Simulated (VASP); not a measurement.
# Mg3NiSe4 (P-4m2) in VASP: single point with PBE

Aim: the single point of Mg3NiSe4 with PBE.

All numbers are computed with VASP 6.6.1; they aren't measurements. Logs are shortened: lines on timing, memory, paths and dates and some standing lists are left out, and cuts for length are marked.

## Step 1: The cell of the first run

It takes space group P-4m2 (No. 115, tetragonal). The conventional cell has a = 4.298 Å, b = 4.298 Å, c = 10.678 Å, α = 90.00°, β = 90.00°, γ = 90.00°. Within 3.4 Å of Mg (site symmetry 2mm) lie 4 Se at 2.60 to 2.61 Å. Within 3.4 Å of Mg (site symmetry -4m2) lie 4 Se at 2.60 Å. Ni (site symmetry -4m2) has 4 Se at 2.34 Å within 3.1 Å. Se (site symmetry 2mm) has 4 Mg at 2.60 to 2.61 Å within 3.4 Å. Se (site symmetry 2mm) has 2 Ni at 2.34 Å and 2 Mg at 2.60 Å within 3.1 Å.

## Step 2: Single point, PBE

POSCAR

```
Mg3NiSe4
1.0
    4.2975886374      0.0000000000      0.0000000000
    0.0000000000      4.2975886374      0.0000000000
    0.0000000000      0.0000000000     10.6776853087
Mg Ni Se
3 1 4
Direct
    0.5000000000      0.5000000000      0.2237503379
    0.0000000000      0.0000000000      0.5000000000
    0.5000000000      0.5000000000      0.7762496621
    0.0000000000      0.0000000000      0.0000000000
    0.5000000000      0.0000000000      0.3621681266
    0.0000000000      0.5000000000      0.6378318734
    0.5000000000      0.0000000000      0.9136764436
    0.0000000000      0.5000000000      0.0863235564
```

INCAR.step1

```
SYSTEM = Mg3NiSe4
PREC = Accurate ; ENCUT = 520
EDIFF = 1E-7 ; ISMEAR = 0
SIGMA = 0.1 ; LREAL = .FALSE.
LASPH = .TRUE. ; NELM = 100
ALGO = Normal ; ISIF = 2
LWAVE = .FALSE. ; LCHARG = .TRUE.
LMAXMIX = 4 ; GGA = PE
NBANDS = 30
```

KPOINTS.step1

```
Automatic mesh
0
G
  10 10 4
  0 0 0
```

INCAR.step2

```
SYSTEM = Mg3NiSe4
PREC = Accurate ; ENCUT = 520
EDIFF = 1E-7 ; ISMEAR = -5
SIGMA = 0.1 ; LREAL = .FALSE.
LASPH = .TRUE. ; NELM = 100
ALGO = Normal ; ISIF = 2
LWAVE = .FALSE. ; LCHARG = .FALSE.
LMAXMIX = 4 ; GGA = PE
LORBIT = 11 ; NEDOS = 2001
ICHARG = 11
```

KPOINTS.step2

```
Automatic mesh
0
G
  15 15 6
  0 0 0
```

Potentials or basis: VASP PAW PBE potentials, release 64 (Mg, Ni, Se).

Launch:

```console
$ cat potpaw_PBE.64/Mg/POTCAR potpaw_PBE.64/Ni/POTCAR potpaw_PBE.64/Se/POTCAR > POTCAR
$ cp INCAR.step1 INCAR
$ cp KPOINTS.step1 KPOINTS
$ mpirun -np 1 vasp_std > vasp.out
$ cp INCAR.step2 INCAR
$ cp KPOINTS.step2 KPOINTS
$ mpirun -np 1 vasp_std > vasp.out
```

OUTCAR:

```text
SYSTEM = Mg3NiSe4
   PREC = Accurate
   ENCUT = 520
   EDIFF = 1E-7
   ISMEAR = -5
   LREAL = .FALSE.
   LASPH = .TRUE.
   NELM = 100
   ISIF = 2
   GGA = PE
   LORBIT = 11
   ICHARG = 11

 ion  position               nearest neighbor table
   1  0.500  0.500  0.224-   8 2.60   8 2.60   5 2.61   5 2.61
   2  0.000  0.000  0.500-   5 2.60   6 2.60   6 2.60   5 2.60
   3  0.500  0.500  0.776-   7 2.60   7 2.60   6 2.61   6 2.61
   4  0.000  0.000  0.000-   7 2.34   8 2.34   8 2.34   7 2.34
   5  0.500  0.000  0.362-   2 2.60   2 2.60   1 2.61   1 2.61
   6  0.000  0.500  0.638-   2 2.60   2 2.60   3 2.61   3 2.61
   7  0.500  0.000  0.914-   4 2.34   4 2.34   3 2.60   3 2.60
   8  0.000  0.500  0.086-   4 2.34   4 2.34   1 2.60   1 2.60

  LATTYP: Found a simple tetragonal cell.
 ALAT       =     4.2975886374
 C/A-ratio  =     2.4845759354

  Lattice vectors:

 A1 = (   4.2975886374,   0.0000000000,   0.0000000000)
 A2 = (   0.0000000000,   4.2975886374,   0.0000000000)
 A3 = (   0.0000000000,   0.0000000000,  10.6776853087)

Analysis of symmetry for initial positions (statically):
=====================================================================
 Subroutine PRICEL returns:
 Original cell was already a primitive cell.

 Routine SETGRP: Setting up the symmetry group for a
 simple tetragonal supercell.

 Subroutine GETGRP returns: Found  8 space group operations
 (whereof  8 operations were pure point group operations)
 out of a pool of 16 trial point group operations.

The static configuration has the point symmetry D_2d.

Analysis of symmetry for dynamics (positions and initial velocities):
=====================================================================
 Subroutine PRICEL returns:
 Original cell was already a primitive cell.

 Routine SETGRP: Setting up the symmetry group for a
 simple tetragonal supercell.

 Subroutine GETGRP returns: Found  8 space group operations
 (whereof  8 operations were pure point group operations)
 out of a pool of 16 trial point group operations.

The dynamic configuration has the point symmetry D_2d.

 Subroutine INISYM returns: Found  8 space group operations
 (whereof  8 operations are pure point group operations),
 and found     1 'primitive' translations

----------------------------------------------------------------------------------------

                                     Primitive cell

  volume of cell :     197.2090

  direct lattice vectors                    reciprocal lattice vectors
     4.297588637  0.000000000  0.000000000     0.232688627  0.000000000  0.000000000
     0.000000000  4.297588637  0.000000000     0.000000000  0.232688627  0.000000000
     0.000000000  0.000000000 10.677685309     0.000000000  0.000000000  0.093653256

  length of vectors
     4.297588637  4.297588637 10.677685309     0.232688627  0.232688627  0.093653256

  position of ions in fractional coordinates (direct lattice)
     0.500000000  0.500000000  0.223750338
     0.000000000  0.000000000  0.500000000
     0.500000000  0.500000000  0.776249662
     0.000000000  0.000000000  0.000000000
     0.500000000  0.000000000  0.362168127
     0.000000000  0.500000000  0.637831873
     0.500000000  0.000000000  0.913676444
     0.000000000  0.500000000  0.086323556

  ion indices of the primitive-cell ions
   primitive index   ion index
                 1           1
                 2           2
                 3           3
                 4           4
                 5           5
                 6           6
                 7           7
                 8           8

----------------------------------------------------------------------------------------

 KPOINTS: Automatic mesh

Automatic generation of k-mesh.
 Grid dimensions read from file:
 generate k-points for:   15   15    6

 Generating k-lattice:

  Cartesian coordinates                     Fractional coordinates (reciprocal lattice)
     0.015512575  0.000000000  0.000000000     0.066666667  0.000000000  0.000000000
     0.000000000  0.015512575  0.000000000     0.000000000  0.066666667  0.000000000
     0.000000000  0.000000000  0.015608876     0.000000000  0.000000000  0.166666667

  Length of vectors
     0.015512575  0.015512575  0.015608876

  Shift w.r.t. Gamma in fractional coordinates (k-lattice)
     0.000000000  0.000000000  0.000000000

 TETIRR: Found   2019 inequivalent tetrahedra from     8100

 Subroutine IBZKPT returns following result:
 ===========================================

 Found    144 irreducible k-points:

 Following reciprocal coordinates:
            Coordinates               Weight
  0.000000  0.000000  0.000000      1.000000
  0.066667  0.000000  0.000000      4.000000
  0.133333  0.000000  0.000000      4.000000
  0.200000  0.000000  0.000000      4.000000
  0.266667  0.000000  0.000000      4.000000
  0.333333  0.000000  0.000000      4.000000
[... 16 lines left out ...]
  0.266667  0.200000  0.000000      8.000000
  0.333333  0.200000  0.000000      8.000000
 [... further k-points ...]
   k-points           NKPTS =    144   k-points in BZ     NKDIM =    144   number of bands    NBANDS=     25
   number of dos      NEDOS =   2001   number of ions     NIONS =      8
   total plane-waves  NPLWV =  81920
   dimension x,y,z NGX =    32 NGY =   32 NGZ =   80
   dimension x,y,z NGXF=    64 NGYF=   64 NGZF=  160
   ions per type =               3   1   4
   NGX,Y,Z   is equivalent  to a cutoff of  12.38, 12.38, 12.46 a.u.
   NGXF,Y,Z  is equivalent  to a cutoff of  24.76, 24.76, 24.91 a.u.
 SYSTEM =  Mg3NiSe4
   PREC   = accura    normal or accurate (medium, high low for compatibility)
   ISTART =      0    job   : 0-new  1-cont  2-samecut
   ICHARG =     11    charge: 1-file 2-atom 10-const
   ISPIN  =      1    spin polarized calculation?
   LNONCOLLINEAR =      F non collinear calculations
   LSORBIT =      F    spin-orbit coupling
   LASPH  =      T    aspherical Exc in radial PAW
   ENCUT  =  520.0 eV  38.22 Ry    6.18 a.u.   7.99  7.99 19.85*2*pi/ulx,y,z
   NELM   =    100;   NELMIN=  2; NELMDL=  0     # of ELM steps
   EDIFF  = 0.1E-06   stopping-criterion for ELM
   LREAL  =      F    real-space projection
   EDIFFG = 0.1E-05   stopping-criterion for IOM
   NSW    =      0    number of steps for IOM
   IBRION =     -1    ionic relax: 0-MD 1-quasi-New 2-CG
   NFREE  =      0    steps in history (QN), initial steepest desc. (CG)
   ISIF   =      2    stress and relaxation
   ISYM   =      2    0-nonsym 1-usesym 2-fastsym
   POTIM  = 0.5000    time-step for ionic-motion
   TEBEG  =    0.0;   TEEND  =   0.0 temperature during run
   PSTRESS=    0.0 pullay stress
   NELECT =      40.0000    total number of electrons
   NUPDOWN=      -1.0000    fix difference up-down
   EMIN   =  10.00;   EMAX   =-10.00  energy-range for DOS
   EFERMI =   0.00;   METHOD = LEGACY
   ISMEAR =    -5;   SIGMA  =   0.10  broadening in eV -4-tet -1-fermi 0-gaus
   EFERMI_NEDOS =   21; number of points for ismear=-14 and -15
   IALGO  =     38    algorithm
   IMIX   =      4    mixing-type and parameters
     AMIX     =   0.40;   BMIX     =  1.00
     AMIX_MAG =   1.60;   BMIX_MAG =  1.00
  volume/ion in A,a.u.               =      24.65       166.35
  Fermi-wavevector in a.u.,A,eV,Ry     =   0.961876  1.817683 12.588192  0.925206
  Thomas-Fermi vector in A             =   2.091286
   LORBIT       =     11    0 simple, 1 ext, 2 COOP (PROOUT), +10 PAW based schemes
   GGA     = PE    functional components
   LHFCALC =     F    Hartree Fock is set to
   AEXX    =    0.0000 exact exchange contribution
   IVDW    =     0    specifies the selected vdW correction
   LEPSILON=     F    determine dielectric tensor
   LRPA    =     F    only Hartree local field effects (RPA)
 non-spin polarized calculation
 Fermi weights with tetrahedron method with Bloechl corrections
  energy-cutoff  :      520.00
  volume of cell :      197.21
 maximum number of plane-waves:      5357
 NGX is ok and might be reduce to    32

 number of electron      39.9999978 magnetization

 Free energy of the ion-electron system (eV)
  ---------------------------------------------------
  ext. energy  EPLUGINS =         0.00000000
  ---------------------------------------------------
  free energy    TOTEN  =       -31.35431332 eV

  energy without entropy =      -31.35431332  energy(sigma->0) =      -31.35431332

 E-fermi :   2.6196     XC(G=0):  -8.5685

 val. band max:        2.6449373470   @ k =   0.0000   0.0000   0.1667
 cond. band min:       2.6372255468   @ k =   0.4667   0.2667   0.0000
 fundamental gap:     -0.0077118002
 Fermi energy:         2.6196439534

 k-point     1 :       0.0000    0.0000    0.0000
  band No.  band energies     occupation
      1     -11.0584      2.00000
      2     -10.1770      2.00000
      3     -10.0799      2.00000
      4      -9.7147      2.00000
      5      -1.5822      2.00000
      6      -1.5259      2.00000
[... 17 lines left out ...]
     24       5.4431      0.00000
     25       6.3923      0.00000

 k-point     2 :       0.0667    0.0000    0.0000
  band No.  band energies     occupation
      1     -11.0413      2.00000
      2     -10.1674      2.00000
      3     -10.0770      2.00000
      4      -9.7185      2.00000
      5      -1.5762      2.00000
      6      -1.5461      2.00000
[... 17 lines left out ...]
     24       5.5584      0.00000
     25       6.4838      0.00000
[... 586 lines left out ...]
     24       6.6634      0.00000
     25       6.9318      0.00000

 k-point    24 :       0.3333    0.2000    0.0000
  band No.  band energies     occupation
      1     -10.5634      2.00000
      2     -10.0866      2.00000
      3      -9.9200      2.00000
      4      -9.7674      2.00000
      5      -2.2722      2.00000
      6      -1.9059      2.00000
[... 17 lines left out ...]
     24       6.6224      0.00000
     25       6.8570      0.00000

 [... further k-points ...]
[... 5 lines left out ...]
  --------------------------------------------------------------------------------------
  -------------------------------------------------------------------------------------
  Total        0.1473984      0.1473984      0.0913955      0.0000000      0.0000000      0.0000000
  in kB        1.1975026      1.1975026      0.7425210      0.0000000      0.0000000      0.0000000
  external PRESSURE =       1.0458421 kB  Pullay stress =       0.0000000 kB

 VOLUME and BASIS-vectors are now :
 -----------------------------------------------------------------------------
  energy-cutoff  :      520.00
  volume of cell :      197.21
      direct lattice vectors                 reciprocal lattice vectors
     4.297588637  0.000000000  0.000000000     0.232688627  0.000000000  0.000000000
     0.000000000  4.297588637  0.000000000     0.000000000  0.232688627  0.000000000
     0.000000000  0.000000000 10.677685309     0.000000000  0.000000000  0.093653256

 POSITION                                       TOTAL-FORCE (eV/Angst)
 -----------------------------------------------------------------------------------
      2.14879      2.14879      2.38914         0.000000      0.000000     -0.001311
      0.00000      0.00000      5.33884         0.000000     -0.000000      0.000000
      2.14879      2.14879      8.28855         0.000000     -0.000000      0.001311
      0.00000      0.00000      0.00000         0.000000      0.000000      0.000000
      2.14879      0.00000      3.86712         0.000000     -0.000000      0.000179
      0.00000      2.14879      6.81057         0.000000      0.000000     -0.000179
      2.14879      0.00000      9.75595        -0.000000     -0.000000      0.010270
      0.00000      2.14879      0.92174         0.000000      0.000000     -0.010270
 -----------------------------------------------------------------------------------
    total drift:                                0.000000      0.000000     -0.000000

  FREE ENERGIE OF THE ION-ELECTRON SYSTEM (eV)
  ---------------------------------------------------
  free  energy   TOTEN  =       -31.3543133227 eV

  energy  without entropy=      -31.3543133227  energy(sigma->0) =      -31.35431332

 total charge

# of ion       s       p       d       tot
------------------------------------------
    1        0.169   0.129   0.029   0.328
    2        0.166   0.130   0.029   0.325
    3        0.169   0.129   0.029   0.328
    4        0.424   0.421   8.394   9.239
    5        1.429   2.486   0.008   3.923
    6        1.429   2.486   0.008   3.923
    7        1.442   2.406   0.044   3.893
    8        1.442   2.406   0.044   3.893
--------------------------------------------------
tot          6.671  10.595   8.586  25.851
```

Wall time 7.8 min (1 thread of Intel Xeon Platinum 8488C (Sapphire Rapids), shared host); peak memory 0.81 GiB.

Results:

- Valence electrons inside the program's atomic spheres: Mg 0.33; Ni 9.24; Se 3.92, 3.89 (each value once)

Caveat: the run has no spin polarisation. Spin polarisation is off, so any magnetic state and its effect on volume and gap are missing.
